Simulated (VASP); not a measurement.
# CdBrCl in VASP: relaxation of the atoms with PBE+D3(BJ)

Aim: the relaxation of the atoms of CdBrCl with PBE+D3(BJ).

All numbers are computed with VASP 6.6.1; they aren't measurements. Logs are shortened: lines on timing, memory, paths and dates and some standing lists are left out, and cuts for length are marked.

**1. The cell of the first run**

The cell holds a slab with vacuum, 3 atoms: a = 4.044 Å, b = 4.044 Å, c = 32.000 Å, α = 90.00°, β = 90.00°, γ = 120.00°.

**2. Relaxation of the atoms, PBE+D3(BJ) (biaxial strain +0.070)**

Contents of INCAR:

```
  PREC = Accurate
  ENCUT = 450
  EDIFF = 1E-7
  ISMEAR = 0
  SIGMA = 0.02
  LREAL = F
  LASPH = T
  NELM = 120
  ALGO = Normal
  ISIF = 2
  LWAVE = F
  LCHARG = F
  LDIPOL = T
  IDIPOL = 3
  DIPOL = 0.5 0.5 0.500
  GGA = PE
  IVDW = 12
  IBRION = 2
  NSW = 60
  EDIFFG = -0.01
  GGA_COMPAT = F
  NELMIN = 4
  NELMDL = -8
```

Contents of KPOINTS:

```
Automatic mesh
0
Gamma
  9 9 1
```

Contents of POSCAR:

```
CdBrCl
1.0
    4.0441614380      0.0000000000      0.0000000000
   -2.0220807190      3.5023465423      0.0000000000
    0.0000000000      0.0000000000     32.0000000000
Cd Cl Br
1 1 1
Direct
    0.0000000000      0.0000000000      0.5019277553
    0.3333333333      0.6666666667      0.5516272125
    0.3333333333      0.6666666667      0.4464450322
```

Potentials or basis: VASP PAW PBE potentials, release 64 (Cd, Cl, Br).

Started as:

```
$ cat potpaw_PBE.64/Cd/POTCAR potpaw_PBE.64/Cl/POTCAR potpaw_PBE.64/Br/POTCAR > POTCAR
$ mpirun -np 1 vasp_std > vasp.out
```

OUTCAR:

```text
PREC = Accurate
   ENCUT = 450
   EDIFF = 1E-7
   ISMEAR = 0
   LREAL = F
   LASPH = T
   NELM = 120
   ISIF = 2
   GGA = PE
   IVDW = 12
   IBRION = 2
   NSW = 60
   EDIFFG = -0.01
   NELMIN = 4
   NELMDL = -8
 IVDW          = 12

 ion  position               nearest neighbor table
   1  0.000  0.000  0.502-   2 2.83   2 2.83   2 2.83   3 2.93   3 2.93   3 2.93
   2  0.333  0.667  0.552-   1 2.83   1 2.83   1 2.83
   3  0.333  0.667  0.446-   1 2.93   1 2.93   1 2.93

  LATTYP: Found a hexagonal cell.
 ALAT       =     4.0441614380
 C/A-ratio  =     7.9126415922

  Lattice vectors:

 A1 = (   4.0441614380,   0.0000000000,   0.0000000000)
 A2 = (  -2.0220807190,   3.5023465423,   0.0000000000)
 A3 = (   0.0000000000,   0.0000000000,  32.0000000000)

Analysis of symmetry for initial positions (statically):
=====================================================================
 Subroutine PRICEL returns:
 Original cell was already a primitive cell.

 Routine SETGRP: Setting up the symmetry group for a
 hexagonal supercell.

 Subroutine GETGRP returns: Found  6 space group operations
 (whereof  6 operations were pure point group operations)
 out of a pool of 24 trial point group operations.

The static configuration has the point symmetry C_3v.

Analysis of symmetry for dynamics (positions and initial velocities):
=====================================================================
 Subroutine PRICEL returns:
 Original cell was already a primitive cell.

 Routine SETGRP: Setting up the symmetry group for a
 hexagonal supercell.

 Subroutine GETGRP returns: Found  6 space group operations
 (whereof  6 operations were pure point group operations)
 out of a pool of 24 trial point group operations.

The dynamic configuration has the point symmetry C_3v.

 Subroutine INISYM returns: Found  6 space group operations
 (whereof  6 operations are pure point group operations),
 and found     1 'primitive' translations

----------------------------------------------------------------------------------------

                                     Primitive cell

  volume of cell :     453.2498

  direct lattice vectors                    reciprocal lattice vectors
     4.044161438  0.000000000  0.000000000     0.247270050  0.142761430  0.000000000
    -2.022080719  3.502346542  0.000000000     0.000000000  0.285522860  0.000000000
     0.000000000  0.000000000 32.000000000     0.000000000  0.000000000  0.031250000

  length of vectors
     4.044161438  4.044161438 32.000000000     0.285522860  0.285522860  0.031250000

  position of ions in fractional coordinates (direct lattice)
     0.000000000  0.000000000  0.501927755
     0.333333333  0.666666667  0.551627213
     0.333333333  0.666666667  0.446445032

  ion indices of the primitive-cell ions
   primitive index   ion index
                 1           1
                 2           2
                 3           3

----------------------------------------------------------------------------------------

 KPOINTS: Automatic mesh

Automatic generation of k-mesh.
 Grid dimensions read from file:
 generate k-points for:    9    9    1

 Generating k-lattice:

  Cartesian coordinates                     Fractional coordinates (reciprocal lattice)
     0.027474450  0.015862381  0.000000000     0.111111111  0.000000000  0.000000000
     0.000000000  0.031724762  0.000000000     0.000000000  0.111111111  0.000000000
     0.000000000  0.000000000  0.031250000     0.000000000  0.000000000  1.000000000

  Length of vectors
     0.031724762  0.031724762  0.031250000

  Shift w.r.t. Gamma in fractional coordinates (k-lattice)
     0.000000000  0.000000000  0.000000000

 Subroutine IBZKPT returns following result:
 ===========================================

 Found     12 irreducible k-points:

 Following reciprocal coordinates:
            Coordinates               Weight
  0.000000  0.000000  0.000000      1.000000
  0.111111  0.000000  0.000000      6.000000
  0.222222  0.000000  0.000000      6.000000
  0.333333  0.000000  0.000000      6.000000
  0.444444  0.000000  0.000000      6.000000
  0.111111  0.111111  0.000000      6.000000
  0.222222  0.111111  0.000000     12.000000
  0.333333  0.111111  0.000000     12.000000
  0.444444  0.111111  0.000000      6.000000
  0.222222  0.222222  0.000000      6.000000
  0.333333  0.222222  0.000000     12.000000
  0.333333  0.333333  0.000000      2.000000
   k-points           NKPTS =     12   k-points in BZ     NKDIM =     12   number of bands    NBANDS=     17
   number of dos      NEDOS =    301   number of ions     NIONS =      3
   total plane-waves  NPLWV = 175616
   dimension x,y,z NGX =    28 NGY =   28 NGZ =  224
   dimension x,y,z NGXF=    56 NGYF=   56 NGZF=  448
   ions per type =               1   1   1
   NGX,Y,Z   is equivalent  to a cutoff of  11.51, 11.51, 11.64 a.u.
   NGXF,Y,Z  is equivalent  to a cutoff of  23.02, 23.02, 23.27 a.u.
 SYSTEM =  unknown system
   PREC   = accura    normal or accurate (medium, high low for compatibility)
   ISTART =      0    job   : 0-new  1-cont  2-samecut
   ICHARG =      2    charge: 1-file 2-atom 10-const
   ISPIN  =      1    spin polarized calculation?
   LNONCOLLINEAR =      F non collinear calculations
   LSORBIT =      F    spin-orbit coupling
   LASPH  =      T    aspherical Exc in radial PAW
   ENCUT  =  450.0 eV  33.07 Ry    5.75 a.u.   7.00  7.00 55.35*2*pi/ulx,y,z
   NELM   =    120;   NELMIN=  4; NELMDL= -8     # of ELM steps
   EDIFF  = 0.1E-06   stopping-criterion for ELM
   LREAL  =      F    real-space projection
   EDIFFG = -.1E-01   stopping-criterion for IOM
   NSW    =     60    number of steps for IOM
   IBRION =      2    ionic relax: 0-MD 1-quasi-New 2-CG
   NFREE  =      1    steps in history (QN), initial steepest desc. (CG)
   ISIF   =      2    stress and relaxation
   ISYM   =      2    0-nonsym 1-usesym 2-fastsym
   POTIM  = 0.5000    time-step for ionic-motion
   TEBEG  =    0.0;   TEEND  =   0.0 temperature during run
   PSTRESS=    0.0 pullay stress
   NELECT =      26.0000    total number of electrons
   NUPDOWN=      -1.0000    fix difference up-down
   EMIN   =  10.00;   EMAX   =-10.00  energy-range for DOS
   EFERMI =   0.00;   METHOD = LEGACY
   ISMEAR =     0;   SIGMA  =   0.02  broadening in eV -4-tet -1-fermi 0-gaus
   EFERMI_NEDOS =   21; number of points for ismear=-14 and -15
   IALGO  =     38    algorithm
   IMIX   =      4    mixing-type and parameters
     AMIX     =   0.40;   BMIX     =  1.00
     AMIX_MAG =   1.60;   BMIX_MAG =  1.00
  volume/ion in A,a.u.               =     151.08      1019.56
  Fermi-wavevector in a.u.,A,eV,Ry     =   0.631374  1.193124  5.423734  0.398633
  Thomas-Fermi vector in A             =   1.694327
   LORBIT       =      0    0 simple, 1 ext, 2 COOP (PROOUT), +10 PAW based schemes
   GGA     = PE    functional components
   LHFCALC =     F    Hartree Fock is set to
   AEXX    =    0.0000 exact exchange contribution
   IVDW    =    12    specifies the selected vdW correction
   LEPSILON=     F    determine dielectric tensor
   LRPA    =     F    only Hartree local field effects (RPA)
 conjugate gradient relaxation of ions
 non-spin polarized calculation
 Gauss-broadening in eV      SIGMA  =   0.02
  energy-cutoff  :      450.00
  volume of cell :      453.25
 maximum number of plane-waves:      9871
 NGX is ok and might be reduce to    28
   NGX = 13   NGY = 13   NGZ =111

--------------------------------------- Ionic step        1  -------------------------------------------

 number of electron      26.0000001 magnetization

 Free energy of the ion-electron system (eV)
  ---------------------------------------------------
  ext. energy  EPLUGINS =         0.00000000
  ---------------------------------------------------
  free energy    TOTEN  =        -6.66230644 eV

  energy without entropy =       -6.66230644  energy(sigma->0) =       -6.66230644

------------------------ aborting loop because EDIFF is reached ----------------------------------------

 Edisp (eV)   -0.51147

 E8    (eV) :    -0.2189

  FORCE on cell =-STRESS in cart. coord.  units (eV):
  Direction    XX          YY          ZZ          XY          YZ          ZX
  --------------------------------------------------------------------------------------
  -------------------------------------------------------------------------------------
  Total      -2.88296    -2.88296    -1.21858     0.00000     0.00000     0.00000
  in kB     -10.19088   -10.19088    -4.30751     0.00000     0.00000     0.00000
  external pressure =       -8.23 kB  Pullay stress =        0.00 kB

 VOLUME and BASIS-vectors are now :
 -----------------------------------------------------------------------------
  energy-cutoff  :      450.00
  volume of cell :      453.25
      direct lattice vectors                 reciprocal lattice vectors
     4.044161438  0.000000000  0.000000000     0.247270050  0.142761430  0.000000000
    -2.022080719  3.502346542  0.000000000     0.000000000  0.285522860  0.000000000
     0.000000000  0.000000000 32.000000000     0.000000000  0.000000000  0.031250000
[... 42 lines left out ...]
 POSITION                                       TOTAL-FORCE (eV/Angst)
 -----------------------------------------------------------------------------------
      2.02208      3.50235     16.06143        -0.000000      0.000000     -0.004582
     -0.00000      2.33490     17.63577        -0.000000     -0.000000     -0.228965
     -0.00000      2.33490     14.30280         0.000000     -0.000000      0.233547
 -----------------------------------------------------------------------------------
    total drift:                                0.000001     -0.000000     -0.000486

  FREE ENERGIE OF THE ION-ELECTRON SYSTEM (eV)
  ---------------------------------------------------
  free  energy   TOTEN  =        -7.1831955304 eV

  energy  without entropy=       -7.1831955304  energy(sigma->0) =       -7.18319553

--------------------------------------- Ionic step        3  -------------------------------------------

 number of electron      26.0000008 magnetization

 dipolmoment           0.000000      0.000000      0.021102 electrons x Angstroem

 Free energy of the ion-electron system (eV)
  ---------------------------------------------------
  ext. energy  EPLUGINS =         0.00000000
  ---------------------------------------------------
  free energy    TOTEN  =        -6.67433492 eV

  energy without entropy =       -6.67433492  energy(sigma->0) =       -6.67433492

 E-fermi :  -6.0352     XC(G=0):  -1.9264

 val. band max:       -6.1697423976   @ k =   0.3333   0.3333   0.0000
 cond. band min:      -3.9341461621   @ k =   0.0000   0.0000   0.0000
 fundamental gap:      2.2355962355
 Fermi energy:        -6.0351636696

 k-point     1 :       0.0000    0.0000    0.0000
  band No.  band energies     occupation
      1     -19.7073      2.00000
      2     -19.2102      2.00000
      3     -13.1788      2.00000
      4     -13.1788      2.00000
      5     -13.1053      2.00000
      6     -13.0565      2.00000
[... 9 lines left out ...]
     16       0.8998      0.00000
     17       1.2537      0.00000
[... 201 lines left out ...]
 k-point    12 :       0.3333    0.3333    0.0000
  band No.  band energies     occupation
      1     -19.4513      2.00000
      2     -19.0181      2.00000
      3     -13.1950      2.00000
      4     -13.0372      2.00000
      5     -13.0118      2.00000
      6     -12.9660      2.00000
[... 9 lines left out ...]
     16       2.3518      0.00000
     17       2.4234      0.00000

------------------------ aborting loop because EDIFF is reached ----------------------------------------

 vacuum level on the upper side and lower side of the slab       (xc-potential included)         0.055        -0.217

 Edisp (eV)   -0.51637

 E8    (eV) :    -0.2209

  FORCE on cell =-STRESS in cart. coord.  units (eV):
  Direction    XX          YY          ZZ          XY          YZ          ZX
  --------------------------------------------------------------------------------------
  -------------------------------------------------------------------------------------
  Total      -2.68999    -2.68999    -0.08714     0.00000     0.00000     0.00000
  in kB      -9.50876    -9.50876    -0.30802     0.00000     0.00000     0.00000
  external pressure =       -6.44 kB  Pullay stress =        0.00 kB

 VOLUME and BASIS-vectors are now :
 -----------------------------------------------------------------------------
  energy-cutoff  :      450.00
  volume of cell :      453.25
      direct lattice vectors                 reciprocal lattice vectors
     4.044161438  0.000000000  0.000000000     0.247270050  0.142761430  0.000000000
    -2.022080719  3.502346542  0.000000000     0.000000000  0.285522860  0.000000000
     0.000000000  0.000000000 32.000000000     0.000000000  0.000000000  0.031250000

 POSITION                                       TOTAL-FORCE (eV/Angst)
 -----------------------------------------------------------------------------------
      0.00000      0.00000     16.06095         0.000000     -0.000000     -0.002661
     -0.00000      2.33490     17.60477        -0.000000      0.000000     -0.003203
     -0.00000      2.33490     14.33427        -0.000000      0.000000      0.005864
 -----------------------------------------------------------------------------------
    total drift:                                0.000000     -0.000000     -0.000949

  FREE ENERGIE OF THE ION-ELECTRON SYSTEM (eV)
  ---------------------------------------------------
  free  energy   TOTEN  =        -7.1907070171 eV

  energy  without entropy=       -7.1907070171  energy(sigma->0) =       -7.19070702

 reached required accuracy - stopping structural energy minimisation

 vacuum level on the upper side and lower side of the slab         1.414         1.137
```

Wall time 4.1 min (1 thread of AMD EPYC 7R43 (Zen 3), shared host); peak memory 0.46 GiB.

What came out:

| Quantity | Value |
| --- | --- |
| Free energy | -7.1907 eV |
| Energy gained by relaxing | 5.6 meV/atom |
| Ionic steps | 3 |
| Largest force after relaxing | 0.006 eV/Å |
| Band gap on the k mesh | 2.24 eV (least direct gap 2.32 eV) |
| Dispersion energy per atom | -0.172 eV |

Forces in eV/Å, atoms in the order of the input:
```
Cd   0.000  0.000 -0.003
Cl   0.000  0.000 -0.003
Br   0.000  0.000  0.006
```

The path:
```tsv
step	energy change (eV)	largest force (eV/Å)	pressure (GPa)
1	0.0000	0.3432	-0.82
2	-0.0094	0.2335	-0.76
3	-0.0169	0.0059	-0.64
```

Final structure:
```
Cd Cl Br
1.0
     4.04416    0.00000    0.00000
    -2.02208    3.50235    0.00000
     0.00000    0.00000   32.00000
Cd Cl Br
1 1 1
Direct
  0.00000 0.00000 0.50190
  0.33333 0.66667 0.55015
  0.33333 0.66667 0.44795
```

Levels at points of the mesh, in eV from the valence-band top:
```tsv
k point	band 9	band 10	band 11	band 12	band 13	band 14	band 15	band 16	band 17
(0.00, 0.00, 0.00)	-0.86	-0.86	-0.51	-0.09	-0.09	2.24	5.64	7.07	7.42
```

Caveat: the cell differs from its parent crystal (biaxial strain +0.070).
